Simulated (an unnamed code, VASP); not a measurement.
One calculation of Sr, two programs

```
Sr
1.0
     4.31000    0.00000    0.00000
    -2.15500    3.73257    0.00000
     0.00000    0.00000    6.48600
Sr
2
Direct
  0.33333 0.66667 0.25000
  0.66667 0.33333 0.75000
```

Change from the starting cell: strain +0.000 along x and y, -0.080 along z, atoms carried along.

Alike in both runs: task single point; functional PBEsol; k mesh 12 × 12 × 8; occupations gaussian, width 0.15 eV; no spin polarisation.

|  | VASP | unnamed code |
| --- | --- | --- |
| version | VASP 6.6.1 | unnamed code |
| potentials or method | VASP PAW PBE potentials, release 64 (Sr_sv) | scalar-relativistic, plane waves, PAW |
| plane-wave cutoff (eV) | 520 | 420 |
| valence electrons in the cell | 20 | 20 |

The unnamed code gave:

```
gap on the k mesh at the Fermi level (eV)                     : none
pressure (GPa)                                                : 0.1
traceless stress, the component that is largest in VASP (GPa) : 1.23
```

What did VASP give for the same quantities?

gap on the k mesh at the Fermi level (eV): none; pressure (GPa): 0.2; traceless stress, the component that is largest in VASP (GPa): 1.24.

VASP's potentials were made for PBE, not for PBEsol. A gap of «none» marks a metal or a gap that the smearing closes.

Time and hardware:

|  | VASP | unnamed code |
| --- | --- | --- |
| wall time | not given | 8.1 s |
| run on | 1 core | 1 thread |
| processor | Intel Xeon 8259CL | Arm Neoverse V1 |
| launch command | `mpirun -np 1 vasp_std > vasp.out` | `dft run input.yaml --threads 1 --pin off --max-ram 2560MiB --backend cpu --events-out ev --progress --plain --runs-dir out` |

Each time is that of a single run on a shared host, so it is rough. A run may also have computed things that aren't shown. The unnamed code was a development build.
